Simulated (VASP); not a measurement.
Wanted: the native input for a VASP 6.6.1 run.

```yaml
Task: single point
Functional: PBE
Potentials_or_basis: VASP PAW PBE potentials, release 64 (Mn_pv, Ru_pv, Se)
Cutoff: 520 eV
k_mesh: 2 × 2 × 2
Occupations: gaussian, width 0.15 eV
Spin: collinear spin, ferromagnetic start
Starting_moments: "[4.0, 4.0, 1.0, 0.0, 0.0, 0.0, 0.0] μB"
Dipole_correction: no
Further_INCAR_settings: ALGO = Normal; EDIFF = 1e-07; NBANDS = 45
```

The structure of Mn2RuSe4 lies in POSCAR:

```
Mn2RuSe4
1.0
    2.8350366307      1.6368091619      4.6597677548
   -2.8350366307      1.6368091619      4.6597677548
    0.0000000000     -3.2736183238      4.6597677548
Mn Ru Se
2 1 4
Direct
    0.8189769894      0.8189769894      0.8189769894
    0.1810230106      0.1810230106      0.1810230106
    0.0000000000      0.0000000000      0.0000000000
    0.5000000000      0.5000000000      0.5000000000
    0.5000000000      0.5000000000      0.0000000000
    0.0000000000      0.5000000000      0.5000000000
    0.5000000000      0.0000000000      0.5000000000
```

The cell was generated, and may not be a known phase.

One way to write it, as run:

INCAR

```
SYSTEM = Mn2RuSe4
ALGO = Normal ; EDIFF = 1E-7
ENCUT = 520 ; GGA = PE
ISIF = 2 ; ISMEAR = 0
ISPIN = 2 ; LASPH = .TRUE.
LCHARG = .FALSE. ; LMAXMIX = 4
LORBIT = 11 ; LREAL = .FALSE.
LWAVE = .FALSE. ; MAGMOM = 4 4 1 0 0 0 0
NBANDS = 45 ; NELM = 150
PREC = Accurate ; SIGMA = 0.15
```

KPOINTS

```
k-points
0
G
  2 2 2
  0 0 0
```

Potentials or basis: VASP PAW PBE potentials, release 64 (Mn_pv, Ru_pv, Se).

Run with:

```bash
$ cat potpaw_PBE.64/Mn_pv/POTCAR potpaw_PBE.64/Ru_pv/POTCAR potpaw_PBE.64/Se/POTCAR > POTCAR
$ mpirun -np 1 vasp_std > vasp.out
```

Results of the run:

* Pressure: 0.0 GPa
* Largest force: 0.013 eV/Å
* Net moment: 9.05 μB per cell
* Site moments: Mn +4.08; Ru +0.17; Se +0.04, +0.00 (each value once) μB
* Valence electrons inside the program's atomic spheres: Mn 11.38; Ru 12.59; Se 3.70, 3.72 (each value once)

Caveat: the k points lie up to 0.68 Å⁻¹ apart; the run started ferromagnetic, and an antiferromagnetic order may lie lower in energy.

Run time: 56 s on 1 thread of Intel(R) Xeon(R) 6975P-C (Granite Rapids), on a shared host, peak memory 0.32 GiB.
